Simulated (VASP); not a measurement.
# FeHPt2 (Cmcm) in VASP: single point with PBE

Aim: the single point of FeHPt2 with PBE.

Program: VASP 6.6.1. These are calculated values, not measurements. Logs are shortened: lines on timing, memory, paths and dates and some standing lists are left out, and cuts for length are marked.

## Step 1: The cell of the first run

The structure is orthorhombic, space group Cmcm (No. 63). Conventional cell: a = 3.418 Å, b = 13.850 Å, c = 4.323 Å, α = 90.00°, β = 90.00°, γ = 90.00°. Within 2.9 Å of Fe (site symmetry m2m) lie 6 Pt at 2.16 to 2.38 Å and 2 H at 2.84 Å. Within 2.9 Å of Pt (site symmetry m2m) lie 4 Fe at 2.16 to 2.38 Å and 2 H at 2.84 Å. Within 3.5 Å of Pt (site symmetry m2m) lie 4 H at 2.29 Å and 2 Fe at 2.32 Å and 9 Pt at 3.04 to 3.42 Å. H (site symmetry 2/m) has 2 H at 2.16 Å and 6 Pt at 2.29 to 2.84 Å and 2 Fe at 2.84 Å within 2.9 Å.

## Step 2: Single point, PBE, collinear spin, antiferromagnetic start

Input file INCAR:

```
ALGO = Normal
EDIFF = 1E-6
ENCUT = 520
GGA = PE
ISIF = 2
ISMEAR = 0
ISPIN = 2
ISYM = 0
LASPH = True
LCHARG = False
LMAXMIX = 4
LORBIT = 11
LREAL = False
LWAVE = False
MAGMOM = 4 -4 0 0 0 0 0 0
NBANDS = 43
NELM = 150
PREC = Accurate
SIGMA = 0.0123
```

Input file KPOINTS:

```
k-points
0
Gamma
  4 5 5
```

Input file POSCAR:

```
FeHPt2
1.0
   -4.3225039100      0.0000000000      0.0000000000
    0.0000000000      0.0000000000      3.4177931700
    0.0000000000      6.9249407000      1.7088970800
Fe Pt H
2 4 2
Direct
    0.7500000000      0.1900000000      0.6200000000
    0.2500000000      0.8100000000      0.3800000000
    0.7500000000      0.8100000000      0.3800000000
    0.2500000000      0.1900000000      0.6200000000
    0.7500000000      0.5770000000      0.8460000000
    0.2500000000      0.4230000000      0.1540000000
    0.0000000000      0.0000000000      0.0000000000
    0.5000000000      0.0000000000      0.0000000000
```

Potentials or basis: VASP PAW PBE potentials, release 64 (Fe, Pt, H).

Started as:

```
$ cat potpaw_PBE.64/Fe/POTCAR potpaw_PBE.64/Pt/POTCAR potpaw_PBE.64/H/POTCAR > POTCAR
$ mpirun -np 1 vasp_std > vasp.out
```

OUTCAR:

```text
EDIFF = 1E-6
   ENCUT = 520
   GGA = PE
   ISIF = 2
   ISMEAR = 0
   ISPIN = 2
   ISYM = 0
   LASPH = True
   LORBIT = 11
   LREAL = False
   NELM = 150
   PREC = Accurate

 ion  position               nearest neighbor table
   1  0.750  0.190  0.620-   4 2.16   4 2.16   5 2.32   5 2.32   3 2.38   3 2.38
   2  0.250  0.810  0.380-   3 2.16   3 2.16   6 2.32   6 2.32   4 2.38   4 2.38
   3  0.750  0.810  0.380-   2 2.16   2 2.16   1 2.38   1 2.38   6 3.17   6 3.17   6 3.17   6 3.17
                             4 3.22   4 3.22   4 3.22   4 3.22   5 3.23
   4  0.250  0.190  0.620-   1 2.16   1 2.16   2 2.38   2 2.38   5 3.17   5 3.17   5 3.17   5 3.17
                             3 3.22   3 3.22   3 3.22   3 3.22   6 3.23
   5  0.750  0.577  0.846-   1 2.32   1 2.32   6 3.04   6 3.04   4 3.17   4 3.17   4 3.17   4 3.17
                             3 3.23
   6  0.250  0.423  0.154-   2 2.32   2 2.32   5 3.04   5 3.04   3 3.17   3 3.17   3 3.17   3 3.17
                             4 3.23
   7  0.000  0.000  0.000-
   8  0.500  0.000  0.000-

IMPORTANT INFORMATION: All symmetrisations will be switched off!
NOSYMM: (Re-)initialisation of all symmetry stuff for point group C_1.

----------------------------------------------------------------------------------------

                                     Primitive cell

  volume of cell :     102.3051

  direct lattice vectors                    reciprocal lattice vectors
    -4.322503910  0.000000000  0.000000000    -0.231347390  0.000000000  0.000000000
     0.000000000  0.000000000  3.417793170     0.000000000 -0.072202805  0.292586459
     0.000000000  6.924940700  1.708897080     0.000000000  0.144405569  0.000000000

  length of vectors
     4.322503910  3.417793170  7.132680627     0.231347390  0.301363702  0.144405569

  position of ions in fractional coordinates (direct lattice)
     0.750000000  0.190000000  0.620000000
     0.250000000  0.810000000  0.380000000
     0.750000000  0.810000000  0.380000000
     0.250000000  0.190000000  0.620000000
     0.750000000  0.577000000  0.846000000
     0.250000000  0.423000000  0.154000000
     0.000000000  0.000000000  0.000000000
     0.500000000  0.000000000  0.000000000

  ion indices of the primitive-cell ions
   primitive index   ion index
                 1           1
                 2           2
                 3           3
                 4           4
                 5           5
                 6           6
                 7           7
                 8           8

----------------------------------------------------------------------------------------

 KPOINTS: k-points

Automatic generation of k-mesh.
 Grid dimensions read from file:
 generate k-points for:    4    5    5

 Generating k-lattice:

  Cartesian coordinates                     Fractional coordinates (reciprocal lattice)
    -0.057836848  0.000000000  0.000000000     0.250000000  0.000000000  0.000000000
     0.000000000 -0.014440561  0.058517292     0.000000000  0.200000000 -0.000000000
     0.000000000  0.028881114  0.000000000     0.000000000  0.000000000  0.200000000

  Length of vectors
     0.057836848  0.060272740  0.028881114

  Shift w.r.t. Gamma in fractional coordinates (k-lattice)
     0.000000000  0.000000000  0.000000000

 Subroutine IBZKPT returns following result:
 ===========================================

 Found     51 irreducible k-points:

 Following reciprocal coordinates:
            Coordinates               Weight
  0.000000  0.000000  0.000000      1.000000
  0.250000  0.000000  0.000000      2.000000
  0.500000  0.000000  0.000000      1.000000
  0.000000  0.200000  0.000000      2.000000
  0.000000  0.200000  0.200000      2.000000
  0.250000  0.200000  0.000000      2.000000
[... 16 lines left out ...]
  0.500000  0.000000  0.200000      2.000000
  0.000000  0.400000  0.200000      2.000000
 [... further k-points ...]
   k-points           NKPTS =     51   k-points in BZ     NKDIM =     51   number of bands    NBANDS=     43
   number of dos      NEDOS =    301   number of ions     NIONS =      8
   total plane-waves  NPLWV =  48384
   dimension x,y,z NGX =    32 NGY =   28 NGZ =   54
   dimension x,y,z NGXF=    64 NGYF=   56 NGZF=  108
   ions per type =               2   4   2
   NGX,Y,Z   is equivalent  to a cutoff of  12.31, 13.62, 12.59 a.u.
   NGXF,Y,Z  is equivalent  to a cutoff of  24.61, 27.24, 25.17 a.u.
 SYSTEM =  unknown system
   PREC   = accura    normal or accurate (medium, high low for compatibility)
   ISTART =      0    job   : 0-new  1-cont  2-samecut
   ICHARG =      2    charge: 1-file 2-atom 10-const
   ISPIN  =      2    spin polarized calculation?
   LNONCOLLINEAR =      F non collinear calculations
   LSORBIT =      F    spin-orbit coupling
   LASPH  =      T    aspherical Exc in radial PAW
   ENCUT  =  520.0 eV  38.22 Ry    6.18 a.u.   8.04  6.35 13.26*2*pi/ulx,y,z
   NELM   =    150;   NELMIN=  2; NELMDL= -5     # of ELM steps
   EDIFF  = 0.1E-05   stopping-criterion for ELM
   LREAL  =      F    real-space projection
   EDIFFG = 0.1E-04   stopping-criterion for IOM
   NSW    =      0    number of steps for IOM
   IBRION =     -1    ionic relax: 0-MD 1-quasi-New 2-CG
   NFREE  =      0    steps in history (QN), initial steepest desc. (CG)
   ISIF   =      2    stress and relaxation
   ISYM   =      0    0-nonsym 1-usesym 2-fastsym
   POTIM  = 0.5000    time-step for ionic-motion
   TEBEG  =    0.0;   TEEND  =   0.0 temperature during run
   PSTRESS=    0.0 pullay stress
   NELECT =      58.0000    total number of electrons
   NUPDOWN=      -1.0000    fix difference up-down
   EMIN   =  10.00;   EMAX   =-10.00  energy-range for DOS
   EFERMI =   0.00;   METHOD = LEGACY
   ISMEAR =     0;   SIGMA  =   0.01  broadening in eV -4-tet -1-fermi 0-gaus
   EFERMI_NEDOS =   21; number of points for ismear=-14 and -15
   IALGO  =     38    algorithm
   IMIX   =      4    mixing-type and parameters
     AMIX     =   0.40;   BMIX     =  1.00
     AMIX_MAG =   1.60;   BMIX_MAG =  1.00
  volume/ion in A,a.u.               =      12.79        86.30
  Fermi-wavevector in a.u.,A,eV,Ry     =   1.354935  2.560456 24.978235  1.835848
  Thomas-Fermi vector in A             =   2.482065
   LORBIT       =     11    0 simple, 1 ext, 2 COOP (PROOUT), +10 PAW based schemes
   GGA     = PE    functional components
   LHFCALC =     F    Hartree Fock is set to
   AEXX    =    0.0000 exact exchange contribution
   IVDW    =     0    specifies the selected vdW correction
   LEPSILON=     F    determine dielectric tensor
   LRPA    =     F    only Hartree local field effects (RPA)
 spin polarized calculation
 Gauss-broadening in eV      SIGMA  =   0.01
  energy-cutoff  :      520.00
  volume of cell :      102.31
 maximum number of plane-waves:      2776
   NGX = 17   NGY = 13   NGZ = 27

 number of electron      57.9999978 magnetization      -0.0038272

 number of electron      57.9999978 magnetization       0.0014691

 Free energy of the ion-electron system (eV)
  ---------------------------------------------------
  ext. energy  EPLUGINS =         0.00000000
  ---------------------------------------------------
  free energy    TOTEN  =       -40.23102047 eV

  energy without entropy =      -40.23039767  energy(sigma->0) =      -40.23070907

 E-fermi :   7.6605     XC(G=0): -12.2144

 val. band max:        7.6541338973   @ k =   0.5000   0.2000   0.0000
 cond. band min:       7.6686909275   @ k =   0.5000  -0.2000  -0.4000
 fundamental gap:      0.0145570302
 Fermi energy:         7.6605201679

 spin component 1

 k-point     1 :       0.0000    0.0000    0.0000
  band No.  band energies     occupation
      1      -1.8042      1.00000
      2       0.3647      1.00000
      3       0.8414      1.00000
      4       1.3963      1.00000
      5       1.4471      1.00000
      6       1.6803      1.00000
[... 33 lines left out ...]
     40      15.2364      0.00000
     41      15.6395      0.00000

 k-point     2 :       0.2500    0.0000    0.0000
  band No.  band energies     occupation
      1      -1.1823      1.00000
      2       0.8007      1.00000
      3       1.1892      1.00000
      4       1.6685      1.00000
      5       1.8142      1.00000
      6       1.9237      1.00000
[... 33 lines left out ...]
     40      16.5926      0.00000
     41      16.6488      0.00000

 k-point     3 :       0.5000    0.0000    0.0000
  band No.  band energies     occupation
      1       0.2516      1.00000
      2       0.3558      1.00000
      3       1.2803      1.00000
      4       1.3268      1.00000
      5       1.9566      1.00000
      6       2.5233      1.00000
[... 875 lines left out ...]
      2       0.4336      1.00000
      3       1.2340      1.00000
      4       1.2892      1.00000
      5       1.9592      1.00000
      6       2.5194      1.00000
[... 33 lines left out ...]
     40      16.9681      0.00000
     41      17.3833      0.00000

 k-point    24 :       0.0000    0.4000    0.2000
  band No.  band energies     occupation
      1       0.0641      1.00000
      2       0.7286      1.00000
      3       0.7552      1.00000
      4       0.8364      1.00000
      5       1.0381      1.00000
      6       2.0592      1.00000
[... 33 lines left out ...]
     40      14.5540      0.00000
     41      14.7719      0.00000

 [... further k-points ...]

 spin component 2

 k-point     1 :       0.0000    0.0000    0.0000
  band No.  band energies     occupation
      1      -1.8041      1.00000
      2       0.3651      1.00000
      3       0.8414      1.00000
      4       1.3967      1.00000
      5       1.4475      1.00000
      6       1.6802      1.00000
[... 33 lines left out ...]
     40      15.2368      0.00000
     41      15.6394      0.00000

 k-point     2 :       0.2500    0.0000    0.0000
  band No.  band energies     occupation
      1      -1.1821      1.00000
      2       0.8010      1.00000
      3       1.1893      1.00000
      4       1.6687      1.00000
      5       1.8145      1.00000
      6       1.9239      1.00000
[... 33 lines left out ...]
     40      16.5928      0.00000
     41      16.6490      0.00000

 k-point     3 :       0.5000    0.0000    0.0000
  band No.  band energies     occupation
      1       0.2518      1.00000
      2       0.3559      1.00000
      3       1.2805      1.00000
      4       1.3269      1.00000
      5       1.9568      1.00000
      6       2.5234      1.00000
[... 875 lines left out ...]
      2       0.4337      1.00000
      3       1.2342      1.00000
      4       1.2893      1.00000
      5       1.9595      1.00000
      6       2.5196      1.00000
[... 33 lines left out ...]
     40      16.9683      0.00000
     41      17.3835      0.00000

 k-point    24 :       0.0000    0.4000    0.2000
  band No.  band energies     occupation
      1       0.0644      1.00000
      2       0.7290      1.00000
      3       0.7554      1.00000
      4       0.8366      1.00000
      5       1.0381      1.00000
      6       2.0593      1.00000
[... 33 lines left out ...]
     40      14.5541      0.00000
     41      14.7720      0.00000

 [... further k-points ...]

 [bands above 41 left out]

------------------------ aborting loop because EDIFF is reached ----------------------------------------

  FORCE on cell =-STRESS in cart. coord.  units (eV):
  Direction    XX          YY          ZZ          XY          YZ          ZX
  --------------------------------------------------------------------------------------
  -------------------------------------------------------------------------------------
  Total       34.3050280      8.6328790      3.9555423      0.0000029      0.0000197      0.0000009
  in kB      537.2434497    135.1976065     61.9468724      0.0000453      0.0003090      0.0000135
  external PRESSURE =     244.7959762 kB  Pullay stress =       0.0000000 kB

 VOLUME and BASIS-vectors are now :
 -----------------------------------------------------------------------------
  energy-cutoff  :      520.00
  volume of cell :      102.31
      direct lattice vectors                 reciprocal lattice vectors
    -4.322503910  0.000000000  0.000000000    -0.231347390  0.000000000  0.000000000
     0.000000000  0.000000000  3.417793170     0.000000000 -0.072202805  0.292586459
     0.000000000  6.924940700  1.708897080     0.000000000  0.144405569  0.000000000

 POSITION                                       TOTAL-FORCE (eV/Angst)
 -----------------------------------------------------------------------------------
     -3.24188      4.29346      1.70890         0.000003     -0.719328     -0.000010
     -1.08063      2.63148      3.41779        -0.000001      0.719241      0.000010
     -3.24188      2.63148      3.41779        -0.000000     -1.930867     -0.000035
     -1.08063      4.29346      1.70890        -0.000002      1.931620      0.000036
     -3.24188      5.85850      3.41779        -0.000000      3.412980     -0.000022
     -1.08063      1.06644      1.70890         0.000000     -3.413567      0.000022
      0.00000      0.00000      0.00000         0.000052     -0.000039     -0.000000
     -2.16125      0.00000      0.00000        -0.000052     -0.000039     -0.000000
 -----------------------------------------------------------------------------------
    total drift:                               -0.000001      0.000021      0.000002

  FREE ENERGIE OF THE ION-ELECTRON SYSTEM (eV)
  ---------------------------------------------------
  free  energy   TOTEN  =       -40.2310204720 eV

  energy  without entropy=      -40.2303976671  energy(sigma->0) =      -40.23070907

 total charge

# of ion       s       p       d       tot
------------------------------------------
    1        0.603   0.702   6.447   7.751
    2        0.603   0.702   6.446   7.750
    3        0.795   0.520   8.244   9.559
    4        0.795   0.520   8.245   9.559
    5        0.659   0.414   8.102   9.176
    6        0.659   0.414   8.102   9.176
    7        0.390   0.012   0.000   0.402
    8        0.390   0.012   0.000   0.402
--------------------------------------------------
tot          4.894   3.296  45.585  53.775

 magnetization (x)

# of ion       s       p       d       tot
------------------------------------------
    1        0.007   0.018   2.182   2.207
    2       -0.007  -0.017  -2.182  -2.207
    3       -0.012   0.006  -0.150  -0.157
    4        0.012  -0.006   0.150   0.157
    5       -0.017  -0.002   0.196   0.177
    6        0.017   0.003  -0.196  -0.177
    7        0.000   0.000   0.000   0.000
    8        0.000   0.000   0.000   0.000
--------------------------------------------------
tot         -0.000   0.000  -0.000  -0.000
```

It took 5.7 min on 1 thread of Intel Xeon Platinum 8488C (Sapphire Rapids), shared host; peak memory 0.47 GiB.

What came out:

```yaml
Free_energy: -40.2310 eV
Pressure: 24.5 GPa
Largest_force: 3.414 eV/Å
Band_gap_on_the_k_mesh: zero (filled and empty bands overlap)
Net_moment: 0.00 μB per cell
Site_moments: Fe +2.21, -2.21; Pt -0.16, +0.16, +0.18, -0.18; H +0.00 μB
Valence_electrons_inside_the_program's_atomic_spheres: Fe 7.75; Pt 9.56, 9.18 (each value once); H 0.40
```

Forces on the atoms (eV/Å):
```
Fe   0.000 -0.719  0.000
Fe   0.000  0.719  0.000
Pt   0.000 -1.931  0.000
Pt   0.000  1.932  0.000
Pt   0.000  3.413  0.000
Pt   0.000 -3.414  0.000
H    0.000  0.000  0.000
H    0.000  0.000  0.000
```

Levels at points of the mesh, in eV from the Fermi level:
Spin up:
```csv
k point,band 25,band 26,band 27,band 28,band 29,band 30,band 31,band 32,band 33,band 34
"(0.00, 0.00, 0.00)",-1.19,-0.90,-0.72,-0.67,-0.10,1.00,1.03,1.27,1.33,1.36
"(0.50, 0.00, 0.00)",-1.80,-1.69,-1.09,-1.03,-0.88,-0.15,0.27,0.43,0.43,0.79
```
Spin down:
```tsv
k point	band 26	band 27	band 28	band 29	band 30	band 31	band 32	band 33
(0.00, 0.00, 0.00)	-0.90	-0.72	-0.67	-0.10	1.00	1.03	1.27	1.33
(0.50, 0.00, 0.00)	-1.69	-1.09	-1.03	-0.88	-0.15	0.27	0.43	0.43
```

Caveat: the k points lie up to 0.38 Å⁻¹ apart, too coarse for converged energies and pressures of a metal; the antiferromagnetic order is the one typed at the start, and another may lie lower; spin-orbit coupling is left out, which moves the levels of the heavy elements; forces of over 1 eV/Å act on the atoms, so gaps and moduli don't describe the material at rest.
